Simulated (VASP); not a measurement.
# Sc (P6_3/mmc) in VASP: single point with LDA

Aim: the single point of Sc with LDA.

Everything below comes from runs of VASP 6.6.1. Logs are shortened: lines on timing, memory, paths and dates and some standing lists are left out, and cuts for length are marked.

### Step 1. The cell of the first run

The structure is hexagonal, space group P6_3/mmc (No. 194). The conventional cell has a = 3.231 Å, b = 3.231 Å, c = 4.986 Å, α = 90.00°, β = 90.00°, γ = 120.00°. Sc (site symmetry -6m2) has 12 Sc at 3.11 to 3.23 Å within 4.1 Å.

### Step 2. Single point, LDA

INCAR reads:

```
SYSTEM = Sc
PREC = Accurate
ENCUT = 500
EDIFF = 1E-6
ISMEAR = -1
SIGMA = 0.02
LREAL = .False.
LASPH = .True.
NELM = 120
ALGO = Normal
ISIF = 2
LWAVE = .False.
LCHARG = .True.
LELF = .True.
LVHAR = .True.
NBANDS = 18
GGA_COMPAT = .False.
```

KPOINTS reads:

```
regular mesh
0
Gamma
  9 9 5
  0 0 0
```

POSCAR reads:

```
Sc
1.0
    3.2313088277      0.0000000000      0.0000000000
   -1.6156544138      2.7983955322      0.0000000000
    0.0000000000      0.0000000000      4.9857175074
Sc
2
Direct
    0.3333333333      0.6666666667      0.2500000000
    0.6666666667      0.3333333333      0.7500000000
```

Potentials or basis: VASP PAW LDA potentials, release 64 (Sc_sv).

Started as:

```console
cat potpaw_LDA.64/Sc_sv/POTCAR > POTCAR
mpirun -np 1 vasp_std > vasp.out
```

OUTCAR:

```text
SYSTEM = Sc
   PREC = Accurate
   ENCUT = 500
   EDIFF = 1E-6
   ISMEAR = -1
   LREAL = .False.
   LASPH = .True.
   NELM = 120
   ISIF = 2

 ion  position               nearest neighbor table
   1  0.333  0.667  0.250-   2 3.11   2 3.11   2 3.11   2 3.11   2 3.11   2 3.11
   2  0.667  0.333  0.750-   1 3.11   1 3.11   1 3.11   1 3.11   1 3.11   1 3.11

  LATTYP: Found a hexagonal cell.
 ALAT       =     3.2313088277
 C/A-ratio  =     1.5429405771

  Lattice vectors:

 A1 = (   3.2313088277,   0.0000000000,   0.0000000000)
 A2 = (  -1.6156544138,   2.7983955322,   0.0000000000)
 A3 = (   0.0000000000,   0.0000000000,   4.9857175074)

Analysis of symmetry for initial positions (statically):
=====================================================================
 Subroutine PRICEL returns:
 Original cell was already a primitive cell.

 Routine SETGRP: Setting up the symmetry group for a
 hexagonal supercell.

 Subroutine GETGRP returns: Found 24 space group operations
 (whereof 12 operations were pure point group operations)
 out of a pool of 24 trial point group operations.

The static configuration has the point symmetry D_3d.
 The point group associated with its full space group is D_6h.

Analysis of symmetry for dynamics (positions and initial velocities):
=====================================================================
 Subroutine PRICEL returns:
 Original cell was already a primitive cell.

 Routine SETGRP: Setting up the symmetry group for a
 hexagonal supercell.

 Subroutine GETGRP returns: Found 24 space group operations
 (whereof 12 operations were pure point group operations)
 out of a pool of 24 trial point group operations.

The dynamic configuration has the point symmetry D_3d.
 The point group associated with its full space group is D_6h.

 Subroutine INISYM returns: Found 24 space group operations
 (whereof 12 operations are pure point group operations),
 and found     1 'primitive' translations

----------------------------------------------------------------------------------------

                                     Primitive cell

  volume of cell :      45.0833

  direct lattice vectors                    reciprocal lattice vectors
     3.231308828  0.000000000  0.000000000     0.309472122  0.178673813  0.000000000
    -1.615654414  2.798395532  0.000000000     0.000000000  0.357347626  0.000000000
     0.000000000  0.000000000  4.985717507     0.000000000  0.000000000  0.200572936

  length of vectors
     3.231308828  3.231308828  4.985717507     0.357347626  0.357347626  0.200572936

  position of ions in fractional coordinates (direct lattice)
     0.333333333  0.666666667  0.250000000
     0.666666667  0.333333333  0.750000000

  ion indices of the primitive-cell ions
   primitive index   ion index
                 1           1
                 2           2

----------------------------------------------------------------------------------------

 KPOINTS: regular mesh

Automatic generation of k-mesh.
 Grid dimensions read from file:
 generate k-points for:    9    9    5

 Generating k-lattice:

  Cartesian coordinates                     Fractional coordinates (reciprocal lattice)
     0.034385791  0.019852646  0.000000000     0.111111111 -0.000000000  0.000000000
     0.000000000  0.039705292  0.000000000     0.000000000  0.111111111  0.000000000
     0.000000000  0.000000000  0.040114587     0.000000000  0.000000000  0.200000000

  Length of vectors
     0.039705292  0.039705292  0.040114587

  Shift w.r.t. Gamma in fractional coordinates (k-lattice)
     0.000000000  0.000000000  0.000000000

 Subroutine IBZKPT returns following result:
 ===========================================

 Found     36 irreducible k-points:

 Following reciprocal coordinates:
            Coordinates               Weight
  0.000000  0.000000  0.000000      1.000000
  0.111111  0.000000  0.000000      6.000000
  0.222222  0.000000  0.000000      6.000000
  0.333333  0.000000  0.000000      6.000000
  0.444444  0.000000  0.000000      6.000000
  0.111111  0.111111  0.000000      6.000000
[... 16 lines left out ...]
  0.333333  0.222222  0.200000     24.000000
  0.333333  0.333333  0.200000      4.000000
 [... further k-points ...]
   k-points           NKPTS =     36   k-points in BZ     NKDIM =     36   number of bands    NBANDS=     18
   number of dos      NEDOS =    301   number of ions     NIONS =      2
   total plane-waves  NPLWV =  20736
   dimension x,y,z NGX =    24 NGY =   24 NGZ =   36
   dimension x,y,z NGXF=    48 NGYF=   48 NGZF=   72
   ions per type =               2
   NGX,Y,Z   is equivalent  to a cutoff of  12.35, 12.35, 12.00 a.u.
   NGXF,Y,Z  is equivalent  to a cutoff of  24.70, 24.70, 24.01 a.u.
 SYSTEM =  Sc
   PREC   = accura    normal or accurate (medium, high low for compatibility)
   ISTART =      0    job   : 0-new  1-cont  2-samecut
   ICHARG =      2    charge: 1-file 2-atom 10-const
   ISPIN  =      1    spin polarized calculation?
   LNONCOLLINEAR =      F non collinear calculations
   LSORBIT =      F    spin-orbit coupling
   LASPH  =      T    aspherical Exc in radial PAW
   ENCUT  =  500.0 eV  36.75 Ry    6.06 a.u.   5.89  5.89  9.09*2*pi/ulx,y,z
   NELM   =    120;   NELMIN=  2; NELMDL= -5     # of ELM steps
   EDIFF  = 0.1E-05   stopping-criterion for ELM
   LREAL  =      F    real-space projection
   EDIFFG = 0.1E-04   stopping-criterion for IOM
   NSW    =      0    number of steps for IOM
   IBRION =     -1    ionic relax: 0-MD 1-quasi-New 2-CG
   NFREE  =      0    steps in history (QN), initial steepest desc. (CG)
   ISIF   =      2    stress and relaxation
   ISYM   =      2    0-nonsym 1-usesym 2-fastsym
   POTIM  = 0.5000    time-step for ionic-motion
   TEBEG  =    0.0;   TEEND  =   0.0 temperature during run
   PSTRESS=    0.0 pullay stress
   NELECT =      22.0000    total number of electrons
   NUPDOWN=      -1.0000    fix difference up-down
   EMIN   =  10.00;   EMAX   =-10.00  energy-range for DOS
   EFERMI =   0.00;   METHOD = LEGACY
   ISMEAR =    -1;   SIGMA  =   0.02  broadening in eV -4-tet -1-fermi 0-gaus
   EFERMI_NEDOS =   21; number of points for ismear=-14 and -15
   IALGO  =     38    algorithm
   IMIX   =      4    mixing-type and parameters
     AMIX     =   0.40;   BMIX     =  1.00
     AMIX_MAG =   1.60;   BMIX_MAG =  1.00
  volume/ion in A,a.u.               =      22.54       152.12
  Fermi-wavevector in a.u.,A,eV,Ry     =   1.288875  2.435620 22.601965  1.661198
  Thomas-Fermi vector in A             =   2.420802
   LORBIT       =      0    0 simple, 1 ext, 2 COOP (PROOUT), +10 PAW based schemes
   GGA     = CA    functional components
   LHFCALC =     F    Hartree Fock is set to
   AEXX    =    0.0000 exact exchange contribution
   IVDW    =     0    specifies the selected vdW correction
   LEPSILON=     F    determine dielectric tensor
   LRPA    =     F    only Hartree local field effects (RPA)
 non-spin polarized calculation
  energy-cutoff  :      500.00
  volume of cell :       45.08
 maximum number of plane-waves:      1164
 NGX is ok and might be reduce to    24

 number of electron      21.9999994 magnetization

 Free energy of the ion-electron system (eV)
  ---------------------------------------------------
  ext. energy  EPLUGINS =         0.00000000
  ---------------------------------------------------
  free energy    TOTEN  =       -13.44787811 eV

  energy without entropy =      -13.44247465  energy(sigma->0) =      -13.44517638

 E-fermi :   3.9901     XC(G=0): -10.5171

 val. band max:        3.9857038374   @ k =   0.4444   0.1111   0.4000
 cond. band min:       4.0498062958   @ k =   0.3333   0.0000   0.0000
 fundamental gap:      0.0641024584
 Fermi energy:         3.9901005188

 k-point     1 :       0.0000    0.0000    0.0000
  band No.  band energies     occupation
      1     -44.6034      2.00000
      2     -44.4897      2.00000
      3     -23.8754      2.00000
      4     -23.3941      2.00000
      5     -23.3941      2.00000
      6     -23.2987      2.00000
[... 10 lines left out ...]
     17       6.3981      0.00000
     18       6.3981      0.00000

 k-point     2 :       0.1111    0.0000    0.0000
  band No.  band energies     occupation
      1     -44.5947      2.00000
      2     -44.4871      2.00000
      3     -23.8530      2.00000
      4     -23.4354      2.00000
      5     -23.4087      2.00000
      6     -23.3421      2.00000
[... 10 lines left out ...]
     17       6.2912      0.00000
     18       6.3363      0.00000

 k-point     3 :       0.2222    0.0000    0.0000
  band No.  band energies     occupation
      1     -44.5718      2.00000
      2     -44.4814      2.00000
      3     -23.7914      2.00000
      4     -23.5413      2.00000
      5     -23.4480      2.00000
      6     -23.4436      2.00000
[... 10 lines left out ...]
     17       6.7792      0.00000
     18       6.8594      0.00000

 k-point     4 :       0.3333    0.0000    0.0000
  band No.  band energies     occupation
      1     -44.5429      2.00000
      2     -44.4775      2.00000
      3     -23.7067      2.00000
      4     -23.6635      2.00000
      5     -23.5621      2.00000
      6     -23.4813      2.00000
[... 10 lines left out ...]
     17       7.4698      0.00000
     18       7.5543      0.00000

 k-point     5 :       0.4444    0.0000    0.0000
  band No.  band energies     occupation
      1     -44.5203      2.00000
      2     -44.4787      2.00000
      3     -23.7438      2.00000
      4     -23.6337      2.00000
      5     -23.6309      2.00000
      6     -23.5050      2.00000
[... 10 lines left out ...]
     17       8.1859      0.00000
     18       8.4495      0.00000

 k-point     6 :       0.1111    0.1111    0.0000
  band No.  band energies     occupation
      1     -44.5789      2.00000
      2     -44.4829      2.00000
      3     -23.8110      2.00000
      4     -23.4962      2.00000
      5     -23.4632      2.00000
      6     -23.3914      2.00000
[... 10 lines left out ...]
     17       6.5013      0.00000
     18       6.7973      0.00000

 k-point     7 :       0.2222    0.1111    0.0000
  band No.  band energies     occupation
      1     -44.5528      2.00000
      2     -44.4783      2.00000
      3     -23.7370      2.00000
      4     -23.6007      2.00000
      5     -23.5476      2.00000
      6     -23.4521      2.00000
[... 10 lines left out ...]
     17       7.0628      0.00000
     18       7.5025      0.00000

 k-point     8 :       0.3333    0.1111    0.0000
  band No.  band energies     occupation
      1     -44.5262      2.00000
      2     -44.4778      2.00000
      3     -23.7025      2.00000
      4     -23.6521      2.00000
      5     -23.6087      2.00000
      6     -23.5078      2.00000
[... 10 lines left out ...]
     17       7.8251      0.00000
     18       8.3309      0.00000
[... 229 lines left out ...]
     17       7.2483      0.00000
     18       7.4503      0.00000

 k-point    20 :       0.3333    0.1111    0.2000
  band No.  band energies     occupation
      1     -44.5216      2.00000
      2     -44.4824      2.00000
      3     -23.7591      2.00000
      4     -23.6654      2.00000
      5     -23.5575      2.00000
      6     -23.4945      2.00000
[... 10 lines left out ...]
     17       7.8531      0.00000
     18       7.9824      0.00000

 k-point    21 :       0.4444    0.1111    0.2000
  band No.  band energies     occupation
      1     -44.5098      2.00000
      2     -44.4834      2.00000
      3     -23.7831      2.00000
      4     -23.6882      2.00000
      5     -23.5611      2.00000
      6     -23.4894      2.00000
[... 10 lines left out ...]
     17       8.0433      0.00000
     18       8.2573      0.00000

 k-point    22 :       0.2222    0.2222    0.2000
  band No.  band energies     occupation
      1     -44.5236      2.00000
      2     -44.4824      2.00000
      3     -23.7265      2.00000
      4     -23.6669      2.00000
      5     -23.5294      2.00000
      6     -23.5236      2.00000
[... 10 lines left out ...]
     17       7.7804      0.00000
     18       8.0035      0.00000

 k-point    23 :       0.3333    0.2222    0.2000
  band No.  band energies     occupation
      1     -44.5051      2.00000
      2     -44.4844      2.00000
      3     -23.7336      2.00000
      4     -23.6785      2.00000
      5     -23.5972      2.00000
      6     -23.4905      2.00000
[... 10 lines left out ...]
     17       7.8099      0.00000
     18       8.2553      0.00000

 k-point    24 :       0.3333    0.3333    0.2000
  band No.  band energies     occupation
      1     -44.4919      2.00000
      2     -44.4919      2.00000
      3     -23.6749      2.00000
      4     -23.6716      2.00000
      5     -23.6716      2.00000
      6     -23.5051      2.00000
[... 10 lines left out ...]
     17       7.9396      0.00000
     18       7.9396      0.00000

 [... further k-points ...]

------------------------ aborting loop because EDIFF is reached ----------------------------------------

  FORCE on cell =-STRESS in cart. coord.  units (eV):
  Direction    XX          YY          ZZ          XY          YZ          ZX
  --------------------------------------------------------------------------------------
  -------------------------------------------------------------------------------------
  Total        0.0085241      0.0085241      0.0376977      0.0000000     -0.0000000     -0.0000000
  in kB        0.3029319      0.3029319      1.3397066      0.0000000     -0.0000000     -0.0000000
  external PRESSURE =       0.6485235 kB  Pullay stress =       0.0000000 kB

 VOLUME and BASIS-vectors are now :
 -----------------------------------------------------------------------------
  energy-cutoff  :      500.00
  volume of cell :       45.08
      direct lattice vectors                 reciprocal lattice vectors
     3.231308828  0.000000000  0.000000000     0.309472122  0.178673813  0.000000000
    -1.615654414  2.798395532  0.000000000     0.000000000  0.357347626  0.000000000
     0.000000000  0.000000000  4.985717507     0.000000000  0.000000000  0.200572936

 POSITION                                       TOTAL-FORCE (eV/Angst)
 -----------------------------------------------------------------------------------
     -0.00000      1.86560      1.24643        -0.000000     -0.000000      0.000000
      1.61565      0.93280      3.73929         0.000000      0.000000      0.000000
 -----------------------------------------------------------------------------------
    total drift:                               -0.000000      0.000000     -0.000000

  FREE ENERGIE OF THE ION-ELECTRON SYSTEM (eV)
  ---------------------------------------------------
  free  energy   TOTEN  =       -13.4478781105 eV

  energy  without entropy=      -13.4424746478  energy(sigma->0) =      -13.44517638
```

Wall time 20 s (1 thread of Intel Xeon 8481C, shared host); peak memory 0.14 GiB.

What came out:

```
Free energy            : -13.4479 eV
Pressure               : 0.1 GPa
Band gap on the k mesh : zero (bands 11 and 12 overlap by 1.63 eV)
```

Levels at points of the mesh, in eV from the Fermi level:
```tsv
k point	band 8	band 9	band 10	band 11	band 12	band 13	band 14	band 15
(0.00, 0.00, 0.00)	-27.25	-5.22	-1.75	1.01	1.63	1.63	1.99	2.16
```

The gap in the log of VASP goes by the Fermi energy; the results here count the filled bands.